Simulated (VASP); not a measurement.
# Be2N (P4/mmm) in VASP: relaxation of cell and atoms with PBE

Aim: the relaxation of cell and atoms of Be2N with PBE.

All numbers are computed with VASP 6.6.1; they aren't measurements. Logs are shortened: lines on timing, memory, paths and dates and some standing lists are left out, and cuts for length are marked.

### 1 The cell of the first run

Symmetry: P4/mmm, No. 123, tetragonal system. The conventional cell has a = 2.893 Å, b = 2.893 Å, c = 3.646 Å, α = 90.00°, β = 90.00°, γ = 90.00°. Within 1.4 Å of Be (site symmetry 4mm) lie 1 N at 1.02 Å. N (site symmetry 4/mmm) has 2 Be at 1.02 Å within 1.4 Å.

The cell was generated, and may not be a known phase.

### 2 Relaxation of cell and atoms, PBE

The input, INCAR:

```
ALGO     = Normal         # electronic algorithm
EDIFF    = 1E-7           # SCF threshold, eV
EDIFFG   = -0.04          # ionic threshold
ENCUT    = 600            # plane-wave cutoff, eV
GGA      = PE             # functional
GGA_COMPAT= False        
IBRION   = 2              # ionic algorithm
ISIF     = 3              # what is computed and relaxed
ISMEAR   = 0              # smearing method
LASPH    = True           # aspherical terms in the spheres
LCHARG   = False          # write CHGCAR
LREAL    = False          # projectors in reciprocal space
LWAVE    = False          # write WAVECAR
NELM     = 120            # most SCF steps
NELMIN   = 4            
NSW      = 90             # ionic steps
PREC     = Accurate       # precision mode
SIGMA    = 0.1            # smearing width, eV
```

The input, KPOINTS:

```
k-points
0
Gamma
  6 6 6
```

The input, POSCAR:

```
Be2N
1.0
    2.8933948900      0.0000000000      0.0000000000
    0.0000000000      2.8933948900      0.0000000000
    0.0000000000      0.0000000000      3.6457996000
Be N
2 1
Direct
    0.0000000000      0.0000000000      0.2794651100
    0.0000000000      0.0000000000      0.7205348900
    0.0000000000      0.0000000000      0.0000000000
```

Potentials or basis: VASP PAW PBE potentials, release 64 (Be, N).

The run is started by

```console
cat potpaw_PBE.64/Be/POTCAR potpaw_PBE.64/N/POTCAR > POTCAR
mpirun -np 1 vasp_std > vasp.out
```

OUTCAR:

```text
EDIFF = 1E-7
   EDIFFG = -0.04
   ENCUT = 600
   GGA = PE
   IBRION = 2
   ISIF = 3
   ISMEAR = 0
   LASPH = True
   LREAL = False
   NELM = 120
   NELMIN = 4
   NSW = 90
   PREC = Accurate

 ion  position               nearest neighbor table
   1  0.000  0.000  0.279-   3 1.02   2 1.61   2 2.04
   2  0.000  0.000  0.721-   3 1.02   1 1.61   1 2.04
   3  0.000  0.000  0.000-   1 1.02   2 1.02

 -----------------------------------------------------------------------------
|                                                                             |
|           W    W    AA    RRRRR   N    N  II  N    N   GGGG   !!!           |
|           W    W   A  A   R    R  NN   N  II  NN   N  G    G  !!!           |
|           W    W  A    A  R    R  N N  N  II  N N  N  G       !!!           |
|           W WW W  AAAAAA  RRRRR   N  N N  II  N  N N  G  GGG   !            |
|           WW  WW  A    A  R   R   N   NN  II  N   NN  G    G                |
|           W    W  A    A  R    R  N    N  II  N    N   GGGG   !!!           |
|                                                                             |
|     The distance between some ions is very small. Please check the          |
|     nearest-neighbor list in the OUTCAR file.                               |
|     I HOPE YOU KNOW WHAT YOU ARE DOING!                                     |
|                                                                             |
 -----------------------------------------------------------------------------

  LATTYP: Found a simple tetragonal cell.
 ALAT       =     2.8933948900
 C/A-ratio  =     1.2600421783

  Lattice vectors:

 A1 = (   2.8933948900,   0.0000000000,   0.0000000000)
 A2 = (   0.0000000000,   2.8933948900,   0.0000000000)
 A3 = (   0.0000000000,   0.0000000000,   3.6457996000)

Analysis of symmetry for initial positions (statically):
=====================================================================
 Subroutine PRICEL returns:
 Original cell was already a primitive cell.

 Routine SETGRP: Setting up the symmetry group for a
 simple tetragonal supercell.

 Subroutine GETGRP returns: Found 16 space group operations
 (whereof 16 operations were pure point group operations)
 out of a pool of 16 trial point group operations.

The static configuration has the point symmetry D_4h.

Analysis of symmetry for dynamics (positions and initial velocities):
=====================================================================
 Subroutine PRICEL returns:
 Original cell was already a primitive cell.

 Routine SETGRP: Setting up the symmetry group for a
 simple tetragonal supercell.

 Subroutine GETGRP returns: Found 16 space group operations
 (whereof 16 operations were pure point group operations)
 out of a pool of 16 trial point group operations.

The dynamic configuration has the point symmetry D_4h.

 Subroutine INISYM returns: Found 16 space group operations
 (whereof 16 operations are pure point group operations),
 and found     1 'primitive' translations

----------------------------------------------------------------------------------------

                                     Primitive cell

  volume of cell :      30.5217

  direct lattice vectors                    reciprocal lattice vectors
     2.893394890  0.000000000  0.000000000     0.345614767  0.000000000  0.000000000
     0.000000000  2.893394890  0.000000000     0.000000000  0.345614767  0.000000000
     0.000000000  0.000000000  3.645799600     0.000000000  0.000000000  0.274288252

  length of vectors
     2.893394890  2.893394890  3.645799600     0.345614767  0.345614767  0.274288252

  position of ions in fractional coordinates (direct lattice)
     0.000000000  0.000000000  0.279465110
     0.000000000  0.000000000  0.720534890
     0.000000000  0.000000000  0.000000000

  ion indices of the primitive-cell ions
   primitive index   ion index
                 1           1
                 2           2
                 3           3

----------------------------------------------------------------------------------------

 KPOINTS: k-points

Automatic generation of k-mesh.
 Grid dimensions read from file:
 generate k-points for:    6    6    6

 Generating k-lattice:

  Cartesian coordinates                     Fractional coordinates (reciprocal lattice)
     0.057602461  0.000000000  0.000000000     0.166666667  0.000000000  0.000000000
     0.000000000  0.057602461  0.000000000     0.000000000  0.166666667  0.000000000
     0.000000000  0.000000000  0.045714709     0.000000000  0.000000000  0.166666667

  Length of vectors
     0.057602461  0.057602461  0.045714709

  Shift w.r.t. Gamma in fractional coordinates (k-lattice)
     0.000000000  0.000000000  0.000000000

 Subroutine IBZKPT returns following result:
 ===========================================

 Found     40 irreducible k-points:

 Following reciprocal coordinates:
            Coordinates               Weight
  0.000000  0.000000  0.000000      1.000000
  0.166667  0.000000  0.000000      4.000000
  0.333333  0.000000  0.000000      4.000000
  0.500000  0.000000  0.000000      2.000000
  0.166667  0.166667  0.000000      4.000000
  0.333333  0.166667  0.000000      8.000000
[... 16 lines left out ...]
  0.333333  0.000000  0.333333      8.000000
  0.500000  0.000000  0.333333      4.000000
 [... further k-points ...]
   k-points           NKPTS =     40   k-points in BZ     NKDIM =     40   number of bands    NBANDS=      8
   number of dos      NEDOS =    301   number of ions     NIONS =      3
   total plane-waves  NPLWV =  17280
   dimension x,y,z NGX =    24 NGY =   24 NGZ =   30
   dimension x,y,z NGXF=    48 NGYF=   48 NGZF=   60
   ions per type =               2   1
   NGX,Y,Z   is equivalent  to a cutoff of  13.79, 13.79, 13.68 a.u.
   NGXF,Y,Z  is equivalent  to a cutoff of  27.58, 27.58, 27.36 a.u.
 SYSTEM =  unknown system
   PREC   = accura    normal or accurate (medium, high low for compatibility)
   ISTART =      0    job   : 0-new  1-cont  2-samecut
   ICHARG =      2    charge: 1-file 2-atom 10-const
   ISPIN  =      1    spin polarized calculation?
   LNONCOLLINEAR =      F non collinear calculations
   LSORBIT =      F    spin-orbit coupling
   LASPH  =      T    aspherical Exc in radial PAW
   ENCUT  =  600.0 eV  44.10 Ry    6.64 a.u.   5.78  5.78  7.28*2*pi/ulx,y,z
   NELM   =    120;   NELMIN=  4; NELMDL= -5     # of ELM steps
   EDIFF  = 0.1E-06   stopping-criterion for ELM
   LREAL  =      F    real-space projection
   EDIFFG = -.4E-01   stopping-criterion for IOM
   NSW    =     90    number of steps for IOM
   IBRION =      2    ionic relax: 0-MD 1-quasi-New 2-CG
   NFREE  =      1    steps in history (QN), initial steepest desc. (CG)
   ISIF   =      3    stress and relaxation
   ISYM   =      2    0-nonsym 1-usesym 2-fastsym
   POTIM  = 0.5000    time-step for ionic-motion
   TEBEG  =    0.0;   TEEND  =   0.0 temperature during run
   PSTRESS=    0.0 pullay stress
   NELECT =       9.0000    total number of electrons
   NUPDOWN=      -1.0000    fix difference up-down
   EMIN   =  10.00;   EMAX   =-10.00  energy-range for DOS
   EFERMI =   0.00;   METHOD = LEGACY
   ISMEAR =     0;   SIGMA  =   0.10  broadening in eV -4-tet -1-fermi 0-gaus
   EFERMI_NEDOS =   21; number of points for ismear=-14 and -15
   IALGO  =     38    algorithm
   IMIX   =      4    mixing-type and parameters
     AMIX     =   0.40;   BMIX     =  1.00
     AMIX_MAG =   1.60;   BMIX_MAG =  1.00
  volume/ion in A,a.u.               =      10.17        68.66
  Fermi-wavevector in a.u.,A,eV,Ry     =   1.089648  2.059136 16.154646  1.187333
  Thomas-Fermi vector in A             =   2.225856
   LORBIT       =      0    0 simple, 1 ext, 2 COOP (PROOUT), +10 PAW based schemes
   GGA     = PE    functional components
   LHFCALC =     F    Hartree Fock is set to
   AEXX    =    0.0000 exact exchange contribution
   IVDW    =     0    specifies the selected vdW correction
   LEPSILON=     F    determine dielectric tensor
   LRPA    =     F    only Hartree local field effects (RPA)
 conjugate gradient relaxation of ions
 non-spin polarized calculation
 Gauss-broadening in eV      SIGMA  =   0.10
  energy-cutoff  :      600.00
  volume of cell :       30.52
 maximum number of plane-waves:      1048
 NGX is ok and might be reduce to    24

--------------------------------------- Ionic step        1  -------------------------------------------

 number of electron       8.9999997 magnetization

 Free energy of the ion-electron system (eV)
  ---------------------------------------------------
  ext. energy  EPLUGINS =         0.00000000
  ---------------------------------------------------
  free energy    TOTEN  =         3.54991013 eV

  energy without entropy =        3.55677996  energy(sigma->0) =        3.55334504

------------------------ aborting loop because EDIFF is reached ----------------------------------------

  FORCE on cell =-STRESS in cart. coord.  units (eV):
  Direction    XX          YY          ZZ          XY          YZ          ZX
  --------------------------------------------------------------------------------------
  -------------------------------------------------------------------------------------
  Total       -0.0469261     -0.0469261    110.4058739      0.0000000      0.0000000     -0.0000000
  in kB       -2.4632954     -2.4632954   5795.5485595      0.0000000      0.0000000     -0.0000000
  external PRESSURE =    1930.2073229 kB  Pullay stress =       0.0000000 kB
[... 631 lines left out ...]
 k-point    24 :       0.5000    0.0000    0.3333
  band No.  band energies     occupation
      1     -10.9480      2.00000
      2      -2.1756      2.00000
      3      -1.8389      2.00000
      4       1.0994      2.00000
      5       1.1124      2.00000
      6       3.9287      0.00000
      7       7.1956      0.00000
      8      10.2856      0.00000

 [... further k-points ...]

[... ionic steps 4 to 24 ...]

--------------------------------------- Ionic step       25  -------------------------------------------

 number of electron       9.0000001 magnetization

------------------------ aborting loop because EDIFF is reached ----------------------------------------

  FORCE on cell =-STRESS in cart. coord.  units (eV):
  Direction    XX          YY          ZZ          XY          YZ          ZX
  --------------------------------------------------------------------------------------
  -------------------------------------------------------------------------------------
  Total       -0.0319858     -0.0319858      0.0895855      0.0000000      0.0000000     -0.0000000
  in kB       -1.5828323     -1.5828323      4.4331845      0.0000000      0.0000000     -0.0000000
  external PRESSURE =       0.4225066 kB  Pullay stress =       0.0000000 kB
[... 59 lines left out ...]
  energy  without entropy=      -13.3966902612  energy(sigma->0) =      -13.40104507

--------------------------------------- Ionic step       27  -------------------------------------------

 number of electron       9.0000001 magnetization

 Free energy of the ion-electron system (eV)
  ---------------------------------------------------
  ext. energy  EPLUGINS =         0.00000000
  ---------------------------------------------------
  free energy    TOTEN  =       -13.40554021 eV

  energy without entropy =      -13.39691325  energy(sigma->0) =      -13.40122673

 E-fermi :   3.0024     XC(G=0):  -9.5752

 val. band max:        2.9964694735   @ k =   0.3333   0.1667   0.1667
 cond. band min:       3.0708089232   @ k =   0.5000   0.3333   0.5000
 fundamental gap:      0.0743394497
 Fermi energy:         3.0023541749

 k-point     1 :       0.0000    0.0000    0.0000
  band No.  band energies     occupation
      1     -12.2900      2.00000
      2      -3.2491      2.00000
      3      -3.1426      2.00000
      4       3.9114      0.00000
      5       3.9114      0.00000
      6       6.9702      0.00000
      7      11.0244      0.00000
      8      14.2134      0.00000
[... 283 lines left out ...]
  FREE ENERGIE OF THE ION-ELECTRON SYSTEM (eV)
  ---------------------------------------------------
  free  energy   TOTEN  =       -13.4055402108 eV

  energy  without entropy=      -13.3969132515  energy(sigma->0) =      -13.40122673

 reached required accuracy - stopping structural energy minimisation
```

It took 3.1 min on 1 thread of Intel Xeon 8481C, shared host; peak memory 0.14 GiB.

Results:

* Free energy: -13.4055 eV
* Relaxed volume: 10.78 Å³/atom
* Relaxed cell: a = 2.536 Å, b = 2.536 Å, c = 5.032 Å, α = 90.00°, β = 90.00°, γ = 90.00°
* Space group after relaxing (to 0.1 Å): P4/mmm (No. 123)
* Energy gained by relaxing: 5651.8 meV/atom
* Ionic steps: 27
* Pressure after relaxing: 0.0 GPa
* Largest force after relaxing: 0.029 eV/Å
* Band gap on the k mesh: zero (an odd number of electrons rules out a gap without spin polarisation)

Forces on the atoms (eV/Å):
```
Be   0.000  0.000  0.029
Be   0.000  0.000 -0.029
N    0.000  0.000  0.000
```

Stress tensor (GPa, compression positive):
```
-0.05  0.00  0.00
 0.00 -0.05  0.00
 0.00  0.00  0.14
```

The path:
| step | energy change (eV) | largest force (eV/Å) | pressure (GPa) | volume (Å³) |
| --- | --- | --- | --- | --- |
| 1 | 0.0000 | 43.4514 | 193.02 | 30.52 |
| 2 | -7.2782 | 1.3806 | -19.18 | 84.58 |
| 3 | -8.0878 | 2.1461 | -21.55 | 79.75 |
| 4 | -8.8785 | 1.8184 | -23.22 | 75.36 |
| 5 | -14.1572 | 2.0939 | -25.90 | 52.95 |
| 6 | -14.0352 | 12.1691 | -2.76 | 41.74 |
| 7 | -15.3469 | 1.9814 | -23.08 | 49.15 |
| 8 | -15.8724 | 3.2924 | -18.09 | 45.45 |
| 9 | -15.7715 | 4.7560 | -14.37 | 44.11 |
| 10 | -15.8493 | 4.0114 | -16.11 | 44.68 |
| 11 | -15.8182 | 4.3550 | -15.28 | 44.40 |
| 12 | -15.9309 | 5.6071 | 24.47 | 37.16 |
| 13 | -16.7274 | 1.1437 | -1.44 | 40.18 |
| 14 | -16.7319 | 0.8790 | -0.31 | 39.99 |
| 15 | -16.7322 | 0.7457 | 0.27 | 39.90 |
| 16 | -16.8378 | 0.4005 | -2.30 | 39.46 |
| 17 | -16.8410 | 0.6025 | -2.69 | 39.36 |
| 18 | -16.8756 | 0.1237 | -5.45 | 38.22 |
| 19 | -16.8761 | 0.1816 | -5.73 | 38.11 |
| 20 | -16.9036 | 0.1073 | -4.68 | 37.05 |
| 21 | -16.9469 | 0.0469 | -0.68 | 34.17 |
| 22 | -16.9495 | 0.1348 | 0.41 | 33.45 |
| 23 | -16.9500 | 0.1869 | 0.98 | 33.08 |
| 24 | -16.9550 | 0.0062 | 0.21 | 32.53 |
| 25 | -16.9553 | 0.0524 | 0.04 | 32.38 |
| 26 | -16.9553 | 0.0578 | 0.03 | 32.36 |
| 27 | -16.9555 | 0.0289 | 0.01 | 32.35 |

Final structure:
```xyz
3
Lattice="2.5357 0.0000 0.0000 0.0000 2.5357 0.0000 0.0000 0.0000 5.0320" Properties=species:S:1:pos:R:3 pbc="T T T"
Be    0.0000    0.0000    3.5267
Be    0.0000    0.0000    1.5053
N     0.0000    0.0000    0.0000
```

Caveat: the k points lie up to 0.41 Å⁻¹ apart in the final cell, too coarse for converged energies and pressures of a metal; a cell axis changed by over 15 % at a fixed basis, so the end point is rough.

The gap in the log of VASP goes by the Fermi energy; the results here count the filled bands.